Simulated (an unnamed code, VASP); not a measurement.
**WC in VASP and in the unnamed code**

```xyz
10
Lattice="2.8836 0.0000 0.0000 -1.4418 2.4973 0.0000 0.0000 0.0000 27.6562" Properties=species:S:1:pos:R:3 pbc="T T T"
C     1.4418    0.8324    7.7426
C     1.4418    0.8324   10.3206
C     1.4418    0.8324   13.1104
C     1.4418    0.8324   15.9262
C     1.4418    0.8324   18.7508
W     0.0000    0.0000    8.8272
W     0.0000    0.0000   11.6874
W     0.0000    0.0000   14.5018
W     0.0000    0.0000   17.3204
W     0.0000    0.0000   20.0934
```

Alike in both runs: functional LDA; k mesh 12 × 12 × 1; occupations gaussian, width 0.1 eV; no spin polarisation.

The unnamed code relaxed the structure, and its values are those at the end. VASP's run is a single point on that final structure, the one shown.

|  | VASP | unnamed code |
| --- | --- | --- |
| version | VASP 6.6.1 | unnamed code |
| potentials or method | VASP PAW LDA potentials, release 64 (C_h, W_sv) | scalar-relativistic, plane waves, PAW |
| plane-wave cutoff (eV) | 1000 | 420 |
| valence electrons in the cell | 90 | 90 |

```csv
,VASP,unnamed code,unnamed code less VASP
gap on the k mesh at the Fermi level (eV),none,none,-
rms of the force components (eV/Å),0.040,0.002,-0.0379
"work function, face that differs most (eV)",6.38,6.39,+0.005
```

LDA's correlation is that of Perdew and Zunger in VASP and of Perdew and Wang (1992) in the unnamed code. A gap of «none» marks a metal or a gap that the smearing closes. The unnamed code's warnings: xc potential rough in thin density.

Neither program's run includes spin-orbit coupling.

Time and hardware:

|  | VASP | unnamed code |
| --- | --- | --- |
| wall time | not given | 216 s |
| run on | 1 core | 1 thread |
| processor | Intel Xeon Platinum 8259CL (Skylake/Cascade Lake) | Intel Xeon at 2.7 GHz |
| launch command | `mpirun -np 1 vasp_std > vasp.out` | `dft run input.yaml --threads 1 --pin off --max-ram 2560MiB --backend cpu --events-out ev --progress --plain --runs-dir out` |

Each run was timed once on a host shared with other jobs, which can slow it. The unnamed code's time covers its whole relaxation, of 6 steps. The unnamed code was a development build. These times show the scale of the cost.
